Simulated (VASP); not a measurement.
Write the native input for VASP 6.6.1 that does the following.

```yaml
Task: relaxation of the atoms
Functional: PBE
Potentials_or_basis: VASP PAW PBE potentials, release 64 (C, H)
Cutoff: 640 eV
k_mesh: 1 × 1 × 1
Occupations: fermi-dirac, width 0.05 eV
Spin: no spin polarisation
Dipole_correction: no
Second_try: not_converged
Further_INCAR_settings: LREAL = Auto; ALGO = All; EDIFF = 1e-07; IBRION = 2; EDIFFG = -0.3; NSW = 35
```

The structure of H4C lies in POSCAR:

```
H4C
1.0
    8.6854290000      0.0000000000      0.0000000000
    0.0000000000      8.6854290000      0.0000000000
    0.0000000000      0.0000000000      8.6854290000
C H
8 32
Direct
    0.1456649000      0.6406876000      0.6821714000
    0.1083455000      0.1728023000      0.1071594000
    0.4850089000      0.5601801000      0.6002209000
    0.6636617000      0.4728154000      0.1291306000
    0.8483200000      0.4307372000      0.4798698000
    0.7462385000      0.6691730000      0.7263218000
    0.0146906000      0.7326297000      0.0736259000
    0.5486031000      0.8786085000      0.1592853000
    0.2083909000      0.5367688000      0.7138930000
    0.0969134000      0.6931871000      0.7851619000
    0.0533030000      0.6111285000      0.6025758000
    0.2240524000      0.7216661000      0.6270550000
    0.0260650000      0.2658354000      0.0894196000
    0.1844176000      0.1647256000      0.0077224000
    0.0466026000      0.0645313000      0.1214821000
    0.1762966000      0.1961169000      0.2100137000
    0.4305660000      0.4471513000      0.6008532000
    0.5992742000      0.5512748000      0.5491908000
    0.4949514000      0.6024682000      0.7179188000
    0.4152441000      0.6398261000      0.5329207000
    0.6871682000      0.4100035000      0.2351591000
    0.6093320000      0.3959688000      0.0461679000
    0.7712885000      0.5163424000      0.0815721000
    0.5868582000      0.5689468000      0.1536234000
    0.9409287000      0.3916067000      0.4048208000
    0.8245952000      0.3429331000      0.5662845000
    0.7450491000      0.4512533000      0.4116485000
    0.8827070000      0.5371557000      0.5367255000
    0.8460367000      0.7220215000      0.7809778000
    0.7272124000      0.7219020000      0.6140828000
    0.6450131000      0.6865266000      0.7983788000
    0.7666916000      0.5462417000      0.7118477000
    0.0674350000      0.8192708000      0.1474587000
   -0.0226797000      0.6353241000      0.1434471000
    0.0983542000      0.6934948000     -0.0112787000
   -0.0843470000      0.7824291000      0.0148765000
    0.5707614000      0.9881291000      0.2163308000
    0.4314820000      0.8413105000      0.1844137000
    0.6297688000      0.7925341000      0.2010376000
    0.5624002000      0.8924604000      0.0353591000
```

These files were run (other wordings do the same):

INCAR

```
PREC = Accurate ; ENCUT = 640
EDIFF = 1E-7 ; ISMEAR = -1
SIGMA = 0.05 ; LREAL = Auto
LASPH = True ; NELM = 300
ALGO = All ; ISIF = 2
LWAVE = False ; LCHARG = False
GGA = PE ; IBRION = 2
NSW = 35 ; EDIFFG = -0.3
GGA_COMPAT = False ; NELMIN = 4
ISEARCH = 1
```

KPOINTS

```
Automatic mesh
0
Gamma
  1 1 1
```

Potentials or basis: VASP PAW PBE potentials, release 64 (C, H).

Run with:

```sh
$ cat potpaw_PBE.64/C/POTCAR potpaw_PBE.64/H/POTCAR > POTCAR
$ mpirun -np 4 vasp_gam > vasp.out
```

It gave:

```yaml
Energy_gained_by_relaxing: 28.4 meV/atom
Ionic_steps: 34
Pressure_after_relaxing: 0.4 GPa
Largest_force_after_relaxing: 0.243 eV/Å
Band_gap_on_the_k_mesh: 6.95 eV
```

Caveat: the k points lie up to 0.72 Å⁻¹ apart; the relaxation stopped at a loose force limit of 0.3 eV/Å, so its end isn't a converged minimum.

It took 6.7 min on 4 MPI ranks on AMD EPYC 9R45 96-Core Processor (Zen 5), with other jobs on the host, peak memory 0.28 GiB a rank.
